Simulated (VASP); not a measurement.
# ZrB2 (P6/mmm) in VASP: a series of runs

Runs on ZrB2. Level: PBE. Tasks: relaxation of cell and atoms.

Program: VASP 6.6.1. These are calculated values, not measurements. Logs are shortened: lines on timing, memory, paths and dates and some standing lists are left out, and cuts for length are marked.

## Step 1: The cell of the first run

Symmetry: P6/mmm, No. 191, hexagonal system. Conventional cell: a = 3.172 Å, b = 3.172 Å, c = 3.539 Å, α = 90.00°, β = 90.00°, γ = 120.00°. Zr (site symmetry 6/mmm) has 12 B at 2.55 Å and 6 Zr at 3.17 Å within 3.4 Å. Within 2.4 Å of B (site symmetry -6m2) lie 3 B at 1.83 Å.

## Step 2: Relaxation of cell and atoms, PBE

Input file INCAR:

```
ALGO = Normal
EDIFF = 1E-7
EDIFFG = -0.03
ENCUT = 500
GGA = PE
GGA_COMPAT = False
IBRION = 2
ISIF = 3
ISMEAR = -1
LASPH = True
LCHARG = False
LREAL = False
LWAVE = False
NELM = 120
NELMIN = 4
NSW = 80
PREC = Accurate
SIGMA = 0.05
```

Input file KPOINTS:

```
k-points
0
Gamma
  7 7 6
```

Input file POSCAR:

```
ZrB2
1.0
    3.1723540090      0.0000000000      0.0000000000
   -1.5861770045      2.7473391616      0.0000000000
    0.0000000000      0.0000000000      3.5394592564
Zr B
1 2
Direct
    0.0000000000      0.0000000000      0.0000000000
    0.3333333333      0.6666666667      0.5000000000
    0.6666666667      0.3333333333      0.5000000000
```

Potentials or basis: VASP PAW PBE potentials, release 64 (Zr_sv, B).

Launch:

```console
cat potpaw_PBE.64/Zr_sv/POTCAR potpaw_PBE.64/B/POTCAR > POTCAR
mpirun -np 1 vasp_std > vasp.out
```

OUTCAR:

```text
EDIFF = 1E-7
   EDIFFG = -0.03
   ENCUT = 500
   GGA = PE
   IBRION = 2
   ISIF = 3
   ISMEAR = -1
   LASPH = True
   LREAL = False
   NELM = 120
   NELMIN = 4
   NSW = 80
   PREC = Accurate

 ion  position               nearest neighbor table
   1  0.000  0.000  0.000-   2 2.55   3 2.55   2 2.55   3 2.55   3 2.55   3 2.55   2 2.55   2 2.55
                             3 2.55   3 2.55   2 2.55   2 2.55
   2  0.333  0.667  0.500-   3 1.83   3 1.83   3 1.83   1 2.55   1 2.55   1 2.55   1 2.55   1 2.55
                             1 2.55
   3  0.667  0.333  0.500-   2 1.83   2 1.83   2 1.83   1 2.55   1 2.55   1 2.55   1 2.55   1 2.55
                             1 2.55

  LATTYP: Found a hexagonal cell.
 ALAT       =     3.1723540090
 C/A-ratio  =     1.1157201392

  Lattice vectors:

 A1 = (   3.1723540090,   0.0000000000,   0.0000000000)
 A2 = (  -1.5861770045,   2.7473391616,   0.0000000000)
 A3 = (   0.0000000000,   0.0000000000,   3.5394592564)

Analysis of symmetry for initial positions (statically):
=====================================================================
 Subroutine PRICEL returns:
 Original cell was already a primitive cell.

 Routine SETGRP: Setting up the symmetry group for a
 hexagonal supercell.

 Subroutine GETGRP returns: Found 24 space group operations
 (whereof 24 operations were pure point group operations)
 out of a pool of 24 trial point group operations.

The static configuration has the point symmetry D_6h.

Analysis of symmetry for dynamics (positions and initial velocities):
=====================================================================
 Subroutine PRICEL returns:
 Original cell was already a primitive cell.

 Routine SETGRP: Setting up the symmetry group for a
 hexagonal supercell.

 Subroutine GETGRP returns: Found 24 space group operations
 (whereof 24 operations were pure point group operations)
 out of a pool of 24 trial point group operations.

The dynamic configuration has the point symmetry D_6h.

 Subroutine INISYM returns: Found 24 space group operations
 (whereof 24 operations are pure point group operations),
 and found     1 'primitive' translations

----------------------------------------------------------------------------------------

                                     Primitive cell

  volume of cell :      30.8483

  direct lattice vectors                    reciprocal lattice vectors
     3.172354009  0.000000000  0.000000000     0.315223332  0.181994275  0.000000000
    -1.586177005  2.747339162  0.000000000     0.000000000  0.363988551  0.000000000
     0.000000000  0.000000000  3.539459256     0.000000000  0.000000000  0.282529033

  length of vectors
     3.172354009  3.172354009  3.539459256     0.363988551  0.363988551  0.282529033

  position of ions in fractional coordinates (direct lattice)
     0.000000000  0.000000000  0.000000000
     0.333333333  0.666666667  0.500000000
     0.666666667  0.333333333  0.500000000

  ion indices of the primitive-cell ions
   primitive index   ion index
                 1           1
                 2           2
                 3           3

----------------------------------------------------------------------------------------

 KPOINTS: k-points

Automatic generation of k-mesh.
 Grid dimensions read from file:
 generate k-points for:    7    7    6

 Generating k-lattice:

  Cartesian coordinates                     Fractional coordinates (reciprocal lattice)
     0.045031905  0.025999182  0.000000000     0.142857143  0.000000000  0.000000000
     0.000000000  0.051998364  0.000000000     0.000000000  0.142857143  0.000000000
     0.000000000  0.000000000  0.047088172     0.000000000  0.000000000  0.166666667

  Length of vectors
     0.051998364  0.051998364  0.047088172

  Shift w.r.t. Gamma in fractional coordinates (k-lattice)
     0.000000000  0.000000000  0.000000000

 Subroutine IBZKPT returns following result:
 ===========================================

 Found     32 irreducible k-points:

 Following reciprocal coordinates:
            Coordinates               Weight
  0.000000  0.000000  0.000000      1.000000
  0.142857  0.000000  0.000000      6.000000
  0.285714  0.000000  0.000000      6.000000
  0.428571  0.000000  0.000000      6.000000
  0.142857  0.142857  0.000000      6.000000
  0.285714  0.142857  0.000000     12.000000
[... 16 lines left out ...]
  0.428571  0.142857  0.333333     12.000000
  0.285714  0.285714  0.333333     12.000000
 [... further k-points ...]
   k-points           NKPTS =     32   k-points in BZ     NKDIM =     32   number of bands    NBANDS=     13
   number of dos      NEDOS =    301   number of ions     NIONS =      3
   total plane-waves  NPLWV =  16128
   dimension x,y,z NGX =    24 NGY =   24 NGZ =   28
   dimension x,y,z NGXF=    48 NGYF=   48 NGZF=   56
   ions per type =               1   2
   NGX,Y,Z   is equivalent  to a cutoff of  12.58, 12.58, 13.15 a.u.
   NGXF,Y,Z  is equivalent  to a cutoff of  25.15, 25.15, 26.30 a.u.
 SYSTEM =  unknown system
   PREC   = accura    normal or accurate (medium, high low for compatibility)
   ISTART =      0    job   : 0-new  1-cont  2-samecut
   ICHARG =      2    charge: 1-file 2-atom 10-const
   ISPIN  =      1    spin polarized calculation?
   LNONCOLLINEAR =      F non collinear calculations
   LSORBIT =      F    spin-orbit coupling
   LASPH  =      T    aspherical Exc in radial PAW
   ENCUT  =  500.0 eV  36.75 Ry    6.06 a.u.   5.78  5.78  6.45*2*pi/ulx,y,z
   NELM   =    120;   NELMIN=  4; NELMDL= -5     # of ELM steps
   EDIFF  = 0.1E-06   stopping-criterion for ELM
   LREAL  =      F    real-space projection
   EDIFFG = -.3E-01   stopping-criterion for IOM
   NSW    =     80    number of steps for IOM
   IBRION =      2    ionic relax: 0-MD 1-quasi-New 2-CG
   NFREE  =      1    steps in history (QN), initial steepest desc. (CG)
   ISIF   =      3    stress and relaxation
   ISYM   =      2    0-nonsym 1-usesym 2-fastsym
   POTIM  = 0.5000    time-step for ionic-motion
   TEBEG  =    0.0;   TEEND  =   0.0 temperature during run
   PSTRESS=    0.0 pullay stress
   NELECT =      18.0000    total number of electrons
   NUPDOWN=      -1.0000    fix difference up-down
   EMIN   =  10.00;   EMAX   =-10.00  energy-range for DOS
   EFERMI =   0.00;   METHOD = LEGACY
   ISMEAR =    -1;   SIGMA  =   0.05  broadening in eV -4-tet -1-fermi 0-gaus
   EFERMI_NEDOS =   21; number of points for ismear=-14 and -15
   IALGO  =     38    algorithm
   IMIX   =      4    mixing-type and parameters
     AMIX     =   0.40;   BMIX     =  1.00
     AMIX_MAG =   1.60;   BMIX_MAG =  1.00
  volume/ion in A,a.u.               =      10.28        69.39
  Fermi-wavevector in a.u.,A,eV,Ry     =   1.368008  2.585161 25.462577  1.871447
  Thomas-Fermi vector in A             =   2.494010
   LORBIT       =      0    0 simple, 1 ext, 2 COOP (PROOUT), +10 PAW based schemes
   GGA     = PE    functional components
   LHFCALC =     F    Hartree Fock is set to
   AEXX    =    0.0000 exact exchange contribution
   IVDW    =     0    specifies the selected vdW correction
   LEPSILON=     F    determine dielectric tensor
   LRPA    =     F    only Hartree local field effects (RPA)
 conjugate gradient relaxation of ions
 non-spin polarized calculation
  energy-cutoff  :      500.00
  volume of cell :       30.85
 maximum number of plane-waves:       796
 NGX is ok and might be reduce to    24

 number of electron      18.0000000 magnetization

 Free energy of the ion-electron system (eV)
  ---------------------------------------------------
  ext. energy  EPLUGINS =         0.00000000
  ---------------------------------------------------
  free energy    TOTEN  =       -24.97219256 eV

  energy without entropy =      -24.96920414  energy(sigma->0) =      -24.97069835

 E-fermi :  10.2941     XC(G=0): -12.4281

 val. band max:       10.1326692264   @ k =   0.1429   0.0000   0.3333
 cond. band min:      10.2961684579   @ k =   0.4286   0.1429   0.0000
 fundamental gap:      0.1634992316
 Fermi energy:        10.2941440577

 k-point     1 :       0.0000    0.0000    0.0000
  band No.  band energies     occupation
      1     -38.1521      2.00000
      2     -16.3393      2.00000
      3     -15.7861      2.00000
      4     -15.7861      2.00000
      5      -2.2287      2.00000
      6       7.8714      2.00000
      7       7.8714      2.00000
      8       7.9114      2.00000
      9       8.1267      2.00000
     10      13.8766      0.00000
     11      13.8766      0.00000
     12      14.6413      0.00000
     13      14.6413      0.00000

 k-point     2 :       0.1429    0.0000    0.0000
  band No.  band energies     occupation
      1     -38.1307      2.00000
      2     -16.3073      2.00000
      3     -15.9721      2.00000
      4     -15.8267      2.00000
      5      -1.8289      2.00000
      6       6.8049      2.00000
      7       7.7303      2.00000
      8       7.8621      2.00000
      9       8.2574      2.00000
     10      13.1316      0.00000
     11      13.6389      0.00000
     12      13.8532      0.00000
     13      14.3668      0.00000

 k-point     3 :       0.2857    0.0000    0.0000
  band No.  band energies     occupation
      1     -38.0821      2.00000
      2     -16.3699      2.00000
      3     -16.2346      2.00000
      4     -15.9166      2.00000
      5      -0.7419      2.00000
      6       4.8031      2.00000
      7       7.0608      2.00000
      8       7.6936      2.00000
      9       8.4269      2.00000
     10      12.8283      0.00000
     11      13.1649      0.00000
     12      13.8208      0.00000
     13      14.1469      0.00000

 k-point     4 :       0.4286    0.0000    0.0000
  band No.  band energies     occupation
      1     -38.0427      2.00000
      2     -16.6715      2.00000
      3     -16.1755      2.00000
      4     -15.9873      2.00000
      5       0.8176      2.00000
      6       2.7593      2.00000
      7       6.6504      2.00000
      8       7.4693      2.00000
      9       7.9149      2.00000
     10      12.8306      0.00000
     11      12.8455      0.00000
     12      14.8008      0.00000
     13      15.1850      0.00000

 k-point     5 :       0.1429    0.1429    0.0000
  band No.  band energies     occupation
      1     -38.0956      2.00000
      2     -16.2549      2.00000
      3     -16.2361      2.00000
      4     -15.9197      2.00000
      5      -1.0843      2.00000
      6       5.5721      2.00000
      7       7.1253      2.00000
      8       7.2717      2.00000
      9       9.0244      2.00000
     10      12.2122      0.00000
     11      12.4509      0.00000
     12      14.1594      0.00000
     13      15.6034      0.00000
[... 257 lines left out ...]
 k-point    22 :       0.2857    0.1429    0.3333
  band No.  band energies     occupation
      1     -38.0384      2.00000
      2     -16.4909      2.00000
      3     -16.4114      2.00000
      4     -16.0246      2.00000
      5       0.4631      2.00000
      6       3.8440      2.00000
      7       5.7419      2.00000
      8       7.0435      2.00000
      9       8.2269      2.00000
     10      12.5818      0.00000
     11      14.5720      0.00000
     12      15.3817      0.00000
     13      16.5612      0.00000

 k-point    23 :       0.4286    0.1429    0.3333
  band No.  band energies     occupation
      1     -38.0189      2.00000
      2     -16.6121      2.00000
      3     -16.3738      2.00000
      4     -16.0828      2.00000
      5       1.0674      2.00000
      6       2.7787      2.00000
      7       5.6176      2.00000
      8       7.3204      2.00000
      9       7.9998      2.00000
     10      13.2734      0.00000
     11      15.1676      0.00000
     12      15.3558      0.00000
     13      16.6233      0.00000

 k-point    24 :       0.2857    0.2857    0.3333
  band No.  band energies     occupation
      1     -38.0141      2.00000
      2     -16.4921      2.00000
      3     -16.3642      2.00000
      4     -16.2582      2.00000
      5       1.3233      2.00000
      6       2.6866      2.00000
      7       5.0996      2.00000
      8       7.6941      2.00000
      9       7.8690      2.00000
     10      13.7555      0.00000
     11      15.1937      0.00000
     12      15.2261      0.00000
     13      16.9472      0.00000

 [... further k-points ...]

------------------------ aborting loop because EDIFF is reached ----------------------------------------

  FORCE on cell =-STRESS in cart. coord.  units (eV):
  Direction    XX          YY          ZZ          XY          YZ          ZX
  --------------------------------------------------------------------------------------
  -------------------------------------------------------------------------------------
  Total        0.0327701      0.0327701      0.0440238      0.0000000      0.0000000     -0.0000000
  in kB        1.7019943      1.7019943      2.2864804      0.0000000      0.0000000     -0.0000000
  external PRESSURE =       1.8968230 kB  Pullay stress =       0.0000000 kB

 VOLUME and BASIS-vectors are now :
 -----------------------------------------------------------------------------
  energy-cutoff  :      500.00
  volume of cell :       30.85
      direct lattice vectors                 reciprocal lattice vectors
     3.172354009  0.000000000  0.000000000     0.315223332  0.181994275  0.000000000
    -1.586177005  2.747339162  0.000000000     0.000000000  0.363988551  0.000000000
     0.000000000  0.000000000  3.539459256     0.000000000  0.000000000  0.282529033

 POSITION                                       TOTAL-FORCE (eV/Angst)
 -----------------------------------------------------------------------------------
      0.00000      0.00000      0.00000        -0.000000      0.000000      0.000000
     -0.00000      1.83156      1.76973         0.000000     -0.000000      0.000000
      1.58618      0.91578      1.76973        -0.000000      0.000000      0.000000
 -----------------------------------------------------------------------------------
    total drift:                               -0.000000      0.000000      0.000000

  FREE ENERGIE OF THE ION-ELECTRON SYSTEM (eV)
  ---------------------------------------------------
  free  energy   TOTEN  =       -24.9721925599 eV

  energy  without entropy=      -24.9692041411  energy(sigma->0) =      -24.97069835

 reached required accuracy - stopping structural energy minimisation
```

It took 10 s on 1 thread of Intel Xeon 8481C, shared host; peak memory 0.15 GiB.

Results:

| Quantity | Value |
| --- | --- |
| Free energy | -24.9722 eV |
| Pressure after relaxing | 0.2 GPa |
| Band gap on the k mesh | zero (bands 9 and 10 overlap by 0.96 eV) |

Final structure:
```
Zr B
1.0
     3.17235    0.00000    0.00000
    -1.58618    2.74734    0.00000
     0.00000    0.00000    3.53946
Zr B
1 2
Direct
  0.00000 0.00000 0.00000
  0.33333 0.66667 0.50000
  0.66667 0.33333 0.50000
```

Levels at points of the mesh, in eV from the Fermi level:
```
           k point  band 6  band 7  band 8  band 9  band 10  band 11  band 12  band 13
(0.00, 0.00, 0.00)   -2.42   -2.42   -2.38   -2.17     3.58     3.58     4.35     4.35
(0.00, 0.00, 0.50)   -6.76   -0.77   -0.77    0.53     0.53     0.97     0.97     2.00
```

## Step 3: Relaxation of cell and atoms, PBE

This run uses another cell than the first one, of 10.21 Å³/atom.

Input file INCAR:

```
SYSTEM = ZrB2
PREC = Accurate
ENCUT = 500
EDIFF = 1E-7
ISMEAR = -1
SIGMA = 0.05
LREAL = .FALSE.
LASPH = .TRUE.
NELM = 120
ALGO = Normal
ISIF = 3
LWAVE = .FALSE.
LCHARG = .FALSE.
GGA = PE
IBRION = 2
NSW = 80
EDIFFG = -0.03
GGA_COMPAT = .FALSE.
NELMIN = 4
```

Input file KPOINTS:

```
regular mesh
0
G
  7 7 6
  0 0 0
```

Input file POSCAR:

```
ZrB2
1.0
    3.1800000000      0.0000000000      0.0000000000
   -1.5900000000      2.7539607840      0.0000000000
    0.0000000000      0.0000000000      3.4980000000
Zr B
1 2
Direct
    0.0000000000      0.0000000000      0.0000000000
    0.3333333333      0.6666666667      0.5000000000
    0.6666666667      0.3333333333      0.5000000000
```

Potentials or basis: VASP PAW PBE potentials, release 64 (Zr_sv, B).

Launch:

```console
cat potpaw_PBE.64/Zr_sv/POTCAR potpaw_PBE.64/B/POTCAR > POTCAR
mpirun -np 1 vasp_std > vasp.out
```

It took 25 s on 1 thread of Intel Xeon 8481C, shared host; peak memory 0.15 GiB.

The run converged. Its results:

```
Free energy                           : -24.9721 eV
Relaxed volume                        : 10.29 Å³/atom
Relaxed cell                          : a = 3.173 Å, b = 3.173 Å, c = 3.541 Å, α = 90.00°, β = 90.00°, γ = 120.00°
Space group after relaxing (to 0.1 Å) : P6/mmm (No. 191)
Energy gained by relaxing             : 1.8 meV/atom
Ionic steps                           : 5
Pressure after relaxing               : 0.0 GPa
Band gap on the k mesh                : zero (bands 9 and 10 overlap by 0.97 eV)
```

Step by step:
```
step  energy change (eV)  largest force (eV/Å)  pressure (GPa)  volume (Å³)
   1              0.0000                0.0000            1.69        30.63
   2             -0.0041                0.0000           -1.82        31.11
   3             -0.0048                0.0000           -0.88        30.98
   4             -0.0053                0.0000            0.48        30.82
   5             -0.0055                0.0000            0.01        30.87
```

Final structure:
```cif
data_structure
_symmetry_space_group_name_H-M 'P 1'
_symmetry_Int_Tables_number 1
_cell_length_a 3.1729
_cell_length_b 3.1729
_cell_length_c 3.5410
_cell_angle_alpha 90.000
_cell_angle_beta 90.000
_cell_angle_gamma 120.000
_cell_volume 30.87
loop_
_atom_site_label
_atom_site_type_symbol
_atom_site_fract_x
_atom_site_fract_y
_atom_site_fract_z
_atom_site_occupancy
Zr1 Zr 0.00000 0.00000 0.00000 1
B1 B 0.33333 0.66667 0.50000 1
B2 B 0.66667 0.33333 0.50000 1
```

Levels at points of the mesh, in eV from the Fermi level:
```csv
k point,band 5,band 6,band 7,band 8,band 9,band 10,band 11,band 12,band 13
"(0.00, 0.00, 0.00)",-12.52,-2.42,-2.42,-2.38,-2.17,3.58,3.58,4.34,4.34
"(0.00, 0.00, 0.50)",-10.51,-6.76,-0.77,-0.77,0.53,0.53,0.97,0.97,2.00
```

The gap in the log of VASP goes by the Fermi energy; the results here count the filled bands.